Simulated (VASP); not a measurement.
Write the native input for VASP 6.6.1 that does the following.

| Quantity | Value |
| --- | --- |
| Task | single point |
| Functional | PBE |
| Dispersion | D3(BJ) |
| Potentials or basis | VASP PAW PBE potentials, release 64 (Ca_sv, Se) |
| Cutoff | 500 eV |
| k mesh | 4 × 4 × 4 |
| Occupations | methfessel-paxton, width 0.0099 eV |
| Spin | no spin polarisation |
| Dipole correction | no |
| Further INCAR settings | ALGO = Normal; EDIFF = 1e-06; NBANDS = 15 |

The structure of CaSe lies in POSCAR:

```
CaSe
1.0
    0.0000000000      2.9702381052      2.9702381052
    2.9702381052      0.0000000000      2.9702381052
    2.9702381052      2.9702381052      0.0000000000
Ca Se
1 1
Direct
    0.0000000000      0.0000000000      0.0000000000
    0.5000000000      0.5000000000      0.5000000000
```

The input as run:

INCAR

```
SYSTEM = CaSe
PREC = Accurate ; ENCUT = 500
EDIFF = 1E-6 ; ISMEAR = 1
SIGMA = 0.0099 ; LREAL = .FALSE.
LASPH = .TRUE. ; NELM = 120
ALGO = Normal ; ISIF = 2
LWAVE = .FALSE. ; LCHARG = .FALSE.
GGA = PE ; IVDW = 12
NBANDS = 15 ; GGA_COMPAT = .FALSE.
```

KPOINTS

```
regular mesh
0
G
  4 4 4
  0 0 0
```

Potentials or basis: VASP PAW PBE potentials, release 64 (Ca_sv, Se).

Run with:

```sh
$ cat potpaw_PBE.64/Ca_sv/POTCAR potpaw_PBE.64/Se/POTCAR > POTCAR
$ mpirun -np 1 vasp_std > vasp.out
```

It gave:

- Pressure: -1.5 GPa
- Band gap on the k mesh: 2.04 eV (least direct gap 2.97 eV)
- Dispersion energy per atom: -0.349 eV

Caveat: the k points lie up to 0.46 Å⁻¹ apart; three body term missing.

Run time: 7 s on 1 thread of Intel(R) Xeon(R) Platinum 8259CL CPU @ 2.50GHz (Skylake/Cascade Lake) (shared host), peak memory 0.18 GiB.
